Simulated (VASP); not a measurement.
# CaO (P6_3/mmc) in VASP: G0W0 quasiparticle levels with PBE

Aim: the G0W0 quasiparticle levels of CaO with PBE.

Program: VASP 6.6.1. These are calculated values, not measurements. Logs are shortened: lines on timing, memory, paths and dates and some standing lists are left out, and cuts for length are marked.

## 1. The cell of the first run

The structure is hexagonal, space group P6_3/mmc (No. 194). Conventional cell: a = 3.320 Å, b = 3.320 Å, c = 5.814 Å, α = 90.00°, β = 90.00°, γ = 120.00°. Ca (site symmetry -3m) has 6 O at 2.41 Å and 8 Ca at 2.91 to 3.32 Å within 3.4 Å. O (site symmetry -6m2) has 6 Ca at 2.41 Å and 12 O at 3.32 to 3.48 Å within 3.5 Å.

## 2. G0W0 quasiparticle levels, PBE

POSCAR reads:

```
CaO
1.0
    3.3199366349      0.0000000000      0.0000000000
   -1.6599683174      2.8751494647      0.0000000000
    0.0000000000      0.0000000000      5.8143085363
Ca O
2 2
Direct
    0.0000000000      0.0000000000      0.0000000000
    0.0000000000      0.0000000000      0.5000000000
    0.3333333333      0.6666666667      0.2500000000
    0.6666666667      0.3333333333      0.7500000000
```

INCAR.step1 reads:

```
PREC = Accurate
ENCUT = 500
EDIFF = 1E-8
ISMEAR = 0
SIGMA = 0.01
LREAL = F
LASPH = T
NELM = 60
ALGO = Normal
LWAVE = T
LCHARG = F
GGA = PE
```

INCAR.step2 reads:

```
PREC = Accurate
ENCUT = 500
EDIFF = 1E-8
ISMEAR = 0
SIGMA = 0.01
LREAL = F
LASPH = T
NELM = 1
ALGO = Exact
LWAVE = T
LCHARG = F
GGA = PE
NBANDS = 247
LOPTICS = T
ISTART = 1
```

INCAR.step3 reads:

```
PREC = Accurate
ENCUT = 500
EDIFF = 1E-8
ISMEAR = 0
SIGMA = 0.01
LREAL = F
LASPH = T
ALGO = EVGW0
LWAVE = F
LCHARG = F
GGA = PE
NELMGW = 1
NBANDS = 247
ENCUTGW = 150.0
NOMEGA = 96
PRECFOCK = Fast
ISTART = 1
NBANDSGW = 24
OMEGAMAX = 20
```

KPOINTS reads:

```
Automatic mesh
0
Gamma
  6 6 2
```

Potentials or basis: VASP PAW PBE potentials, release 64 (Ca_sv_GW, O_GW).

The run is started by

```console
cat potpaw_PBE.64/Ca_sv_GW/POTCAR potpaw_PBE.64/O_GW/POTCAR > POTCAR
cp INCAR.step1 INCAR
mpirun -np 1 vasp_std > vasp.out
cp INCAR.step2 INCAR
mpirun -np 1 vasp_std > vasp.out
cp INCAR.step3 INCAR
mpirun -np 1 vasp_std > vasp.out
```

OUTCAR:

```text
PREC = Accurate
   ENCUT = 500
   EDIFF = 1E-8
   ISMEAR = 0
   LREAL = F
   LASPH = T
   GGA = PE
   NELMGW = 1
   ENCUTGW = 150.0
   PRECFOCK = Fast
   ISTART = 1

 ion  position               nearest neighbor table
   1  0.000  0.000  0.000-   3 2.41   4 2.41   3 2.41   4 2.41   4 2.41   3 2.41   2 2.91   2 2.91

   2  0.000  0.000  0.500-   3 2.41   4 2.41   3 2.41   4 2.41   4 2.41   3 2.41   1 2.91   1 2.91

   3  0.333  0.667  0.250-   1 2.41   2 2.41   1 2.41   2 2.41   1 2.41   2 2.41
   4  0.667  0.333  0.750-   1 2.41   2 2.41   1 2.41   2 2.41   1 2.41   2 2.41

  LATTYP: Found a hexagonal cell.
 ALAT       =     3.3199366349
 C/A-ratio  =     1.7513311776

  Lattice vectors:

 A1 = (   3.3199366349,   0.0000000000,   0.0000000000)
 A2 = (  -1.6599683174,   2.8751494647,   0.0000000000)
 A3 = (   0.0000000000,   0.0000000000,   5.8143085363)

Analysis of symmetry for initial positions (statically):
=====================================================================
 Subroutine PRICEL returns:
 Original cell was already a primitive cell.

 Routine SETGRP: Setting up the symmetry group for a
 hexagonal supercell.

 Subroutine GETGRP returns: Found 24 space group operations
 (whereof 12 operations were pure point group operations)
 out of a pool of 24 trial point group operations.

The static configuration has the point symmetry D_3d.
 The point group associated with its full space group is D_6h.

Analysis of symmetry for dynamics (positions and initial velocities):
=====================================================================
 Subroutine PRICEL returns:
 Original cell was already a primitive cell.

 Routine SETGRP: Setting up the symmetry group for a
 hexagonal supercell.

 Subroutine GETGRP returns: Found 24 space group operations
 (whereof 12 operations were pure point group operations)
 out of a pool of 24 trial point group operations.

The dynamic configuration has the point symmetry D_3d.
 The point group associated with its full space group is D_6h.

 Subroutine INISYM returns: Found 24 space group operations
 (whereof 12 operations are pure point group operations),
 and found     1 'primitive' translations

----------------------------------------------------------------------------------------

                                     Primitive cell

  volume of cell :      55.4994

  direct lattice vectors                    reciprocal lattice vectors
     3.319936635  0.000000000  0.000000000     0.301210568  0.173904003  0.000000000
    -1.659968317  2.875149465  0.000000000     0.000000000  0.347808005  0.000000000
     0.000000000  0.000000000  5.814308536     0.000000000  0.000000000  0.171989497

  length of vectors
     3.319936635  3.319936635  5.814308536     0.347808005  0.347808005  0.171989497

  position of ions in fractional coordinates (direct lattice)
     0.000000000  0.000000000  0.000000000
     0.000000000  0.000000000  0.500000000
     0.333333333  0.666666667  0.250000000
     0.666666667  0.333333333  0.750000000

  ion indices of the primitive-cell ions
   primitive index   ion index
                 1           1
                 2           2
                 3           3
                 4           4

----------------------------------------------------------------------------------------

 KPOINTS: Automatic mesh

Automatic generation of k-mesh.
 Grid dimensions read from file:
 generate k-points for:    6    6    2

 Generating k-lattice:

  Cartesian coordinates                     Fractional coordinates (reciprocal lattice)
     0.050201761  0.028984000  0.000000000     0.166666667  0.000000000  0.000000000
     0.000000000  0.057968001  0.000000000     0.000000000  0.166666667  0.000000000
     0.000000000  0.000000000  0.085994748     0.000000000  0.000000000  0.500000000

  Length of vectors
     0.057968001  0.057968001  0.085994748

  Shift w.r.t. Gamma in fractional coordinates (k-lattice)
     0.000000000  0.000000000  0.000000000

 Subroutine IBZKPT returns following result:
 ===========================================

 Found     14 irreducible k-points:

 Following reciprocal coordinates:
            Coordinates               Weight
  0.000000  0.000000  0.000000      1.000000
  0.166667 -0.000000  0.000000      6.000000
  0.333333  0.000000  0.000000      6.000000
  0.500000  0.000000  0.000000      3.000000
  0.166667  0.166667  0.000000      6.000000
  0.333333  0.166667  0.000000     12.000000
  0.333333  0.333333  0.000000      2.000000
  0.000000  0.000000  0.500000      1.000000
  0.166667 -0.000000  0.500000      6.000000
  0.333333  0.000000  0.500000      6.000000
  0.500000  0.000000  0.500000      3.000000
  0.166667  0.166667  0.500000      6.000000
  0.333333  0.166667  0.500000     12.000000
  0.333333  0.333333  0.500000      2.000000
   k-points           NKPTS =     14   k-points in BZ     NKDIM =     72   number of bands    NBANDS=    247
   number of dos      NEDOS =    301   number of ions     NIONS =      4
   total plane-waves  NPLWV =  24192
   dimension x,y,z NGX =    24 NGY =   24 NGZ =   42
   dimension x,y,z NGXF=    48 NGYF=   48 NGZF=   84
   ions per type =               2   2
   NGX,Y,Z   is equivalent  to a cutoff of  12.02, 12.02, 12.01 a.u.
   NGXF,Y,Z  is equivalent  to a cutoff of  24.04, 24.04, 24.02 a.u.
 SYSTEM =  unknown system
   PREC   = accura    normal or accurate (medium, high low for compatibility)
   ISTART =      1    job   : 0-new  1-cont  2-samecut
   ICHARG =      0    charge: 1-file 2-atom 10-const
   ISPIN  =      1    spin polarized calculation?
   LNONCOLLINEAR =      F non collinear calculations
   LSORBIT =      F    spin-orbit coupling
   LASPH  =      T    aspherical Exc in radial PAW
   ENCUT  =  500.0 eV  36.75 Ry    6.06 a.u.   6.05  6.05 10.60*2*pi/ulx,y,z
   NELM   =     60;   NELMIN=  2; NELMDL=  0     # of ELM steps
   EDIFF  = 0.1E-07   stopping-criterion for ELM
   LREAL  =      F    real-space projection
   EDIFFG = 0.1E-06   stopping-criterion for IOM
   NSW    =      0    number of steps for IOM
   IBRION =     -1    ionic relax: 0-MD 1-quasi-New 2-CG
   NFREE  =      0    steps in history (QN), initial steepest desc. (CG)
   ISIF   =      0    stress and relaxation
   ISYM   =      3    0-nonsym 1-usesym 2-fastsym
   POTIM  = 0.5000    time-step for ionic-motion
   TEBEG  =    0.0;   TEEND  =   0.0 temperature during run
   PSTRESS=    0.0 pullay stress
   NELECT =      32.0000    total number of electrons
   NUPDOWN=      -1.0000    fix difference up-down
   EMIN   =  10.00;   EMAX   =-10.00  energy-range for DOS
   EFERMI =   0.00;   METHOD = LEGACY
   ISMEAR =     0;   SIGMA  =   0.01  broadening in eV -4-tet -1-fermi 0-gaus
   EFERMI_NEDOS =   21; number of points for ismear=-14 and -15
   IALGO  =     38    algorithm
   IMIX   =      4    mixing-type and parameters
     AMIX     =   0.40;   BMIX     =  1.00
     AMIX_MAG =   1.60;   BMIX_MAG =  1.00
  volume/ion in A,a.u.               =      13.87        93.63
  Fermi-wavevector in a.u.,A,eV,Ry     =   1.362580  2.574903 25.260912  1.856625
  Thomas-Fermi vector in A             =   2.489057
   LORBIT       =      0    0 simple, 1 ext, 2 COOP (PROOUT), +10 PAW based schemes
   GGA     = PE    functional components
   LHFCALC =     T    Hartree Fock is set to
   PRECFOCK=fast      Normal, Fast or Accurate (Low or Medium for compatibility)
   ENCUT4O =  -1.0   cutoff for four orbital integrals eV
   NKREDX  =     1    reduce k-point grid by
   NKREDY  =     1    reduce k-point grid by
   NKREDZ  =     1    reduce k-point grid by
   AEXX    =    1.0000 exact exchange contribution
   HFSCREEN=    0.0000 screening length (either q_TF or 0.3 A-1)
   HFSCREENC=   0.0000 screening length for correlation (either q_TF or 0.3 A-1)
   ENCUTFOCK=  -1.0 apply spherical cutoff to Coloumb kernel
   IVDW    =     0    specifies the selected vdW correction
   LEPSILON=     F    determine dielectric tensor
   LRPA    =     F    only Hartree local field effects (RPA)
   LRPAFORCE           =     F    calculate RPA forces
   ENCUTGW             = 150.0    cutoff for response function in eV
   ENCUTGWSOFT         = 120.0    soft cutoff for Coulomb kernel in GW response function in eV
   ENCUTLF             =  -1.0    cutoff for local field effects
   NELMGW              =     1    number of iterations in solving QP/BSE equation
   NELMHF              =     1    number of iterations in the inner HF iteration
   NKREDLFX            =     1    NKREDLFY  =   1   NKREDLFZ  =   1
 non-spin polarized calculation
 Gauss-broadening in eV      SIGMA  =   0.01
  energy-cutoff  :      500.00
  volume of cell :       55.50
 maximum number of plane-waves:      1428
  NGX = 14; NGY = 14; NGZ = 24
   NGX = 13   NGY = 13   NGZ = 21
 maximum number of plane-waves:       245
 NGX is ok and might be reduce to    14

 QP shifts <psi_nk| G(iteration)W_0 |psi_nk>: iteration 1
 for sc-GW calculations column KS-energies equals QP-energies in previous step
 and V_xc(KS)=  KS-energies - (<T + V_ion + V_H > + <T+V_H+V_ion>^1  + <V_x>^1)

 k-point   1 :       0.0000    0.0000    0.0000
  band No.  KS-energies  QP-energies   sigma(KS)   V_xc(KS)     V^pw_x(r,r')   Z            occupation Imag(sigma)

      1     -33.2925     -34.7589     -22.9691     -20.6045     -34.3945       0.6201       2.0000       0.5842
      2     -33.1233     -34.6045     -23.1062     -20.7485     -34.4987       0.6282       2.0000       0.5734
      3     -15.3838     -17.3580     -21.6787     -18.8627     -27.7843       0.7011       2.0000       0.3072
      4     -14.0421     -16.3123     -23.1233     -20.1048     -28.0574       0.7521       2.0000       0.1530
      5     -14.0421     -16.3123     -23.1233     -20.1048     -28.0574       0.7521       2.0000       0.1530
      6     -13.9082     -16.1650     -23.2483     -20.2392     -28.1526       0.7500       2.0000       0.1306
[... 16 lines left out ...]
     23      12.6411      14.5753     -13.8938     -16.4075      -9.3169       0.7694       0.0000      -0.0815
     24      13.2105      13.7521      -8.9109      -9.5762      -4.6626       0.8141       0.0000      -0.0674

 k-point   2 :       0.1667   -0.0000    0.0000
  band No.  KS-energies  QP-energies   sigma(KS)   V_xc(KS)     V^pw_x(r,r')   Z            occupation Imag(sigma)

      1     -33.2703     -34.7351     -22.9857     -20.6280     -34.4120       0.6213       2.0000       0.5842
      2     -33.1045     -34.5911     -23.1262     -20.7676     -34.5141       0.6303       2.0000       0.5817
      3     -15.2692     -17.2946     -21.8313     -18.9636     -27.7600       0.7063       2.0000       0.2856
      4     -14.3347     -16.5119     -22.6945     -19.7252     -28.0047       0.7333       2.0000       0.1980
      5     -14.0793     -16.3572     -23.0888     -20.0613     -28.0305       0.7524       2.0000       0.1619
      6     -14.0514     -16.3349     -23.0923     -20.0627     -28.0250       0.7538       2.0000       0.1570
[... 16 lines left out ...]
     23      12.8173      14.7539     -13.5302     -16.0439      -8.8621       0.7704       0.0000      -0.0833
     24      13.4425      15.7089     -13.6346     -16.5537      -8.7597       0.7764       0.0000      -0.0862
[... 306 lines left out ...]
     23      13.2319      15.6788     -13.6156     -16.7847      -8.5475       0.7721       0.0000      -0.1029
     24      13.2319      15.6788     -13.6156     -16.7847      -8.5475       0.7721       0.0000      -0.1029

 k-point  14 :       0.3333    0.3333    0.5000
  band No.  KS-energies  QP-energies   sigma(KS)   V_xc(KS)     V^pw_x(r,r')   Z            occupation Imag(sigma)

      1     -33.1158     -34.5989     -23.1213     -20.7729     -34.5212       0.6316       2.0000       0.5969
      2     -33.1158     -34.5989     -23.1213     -20.7729     -34.5212       0.6316       2.0000       0.5969
      3     -14.6168     -16.7148     -22.3500     -19.4363     -27.9380       0.7200       2.0000       0.2153
      4     -14.6168     -16.7148     -22.3500     -19.4363     -27.9380       0.7200       2.0000       0.2153
      5     -14.3936     -16.7342     -22.7570     -19.6616     -27.7558       0.7562       2.0000       0.2239
      6     -14.3936     -16.7342     -22.7570     -19.6616     -27.7558       0.7562       2.0000       0.2239
[... 16 lines left out ...]
     23      12.9858      15.3830     -13.4140     -16.4710      -8.4860       0.7842       0.0000      -0.0861
     24      12.9858      15.3830     -13.4140     -16.4710      -8.4860       0.7842       0.0000      -0.0861
```

It took 24 min on 1 thread of Intel Xeon Platinum 8259CL at 2.50GHz (Skylake/Cascade Lake), shared host; peak memory 0.86 GiB.

What came out:

- Quasiparticle gap: 6.16 eV
- Least direct quasiparticle gap: 6.16 eV
- Band gap of the starting levels on the mesh: 3.85 eV
- Least direct gap of the starting levels on the mesh: 3.85 eV

Caveat: the k points lie up to 0.54 Å⁻¹ apart; bands, screening cutoff and mesh are small and nothing is extrapolated, so the quasiparticle values aren't converged.
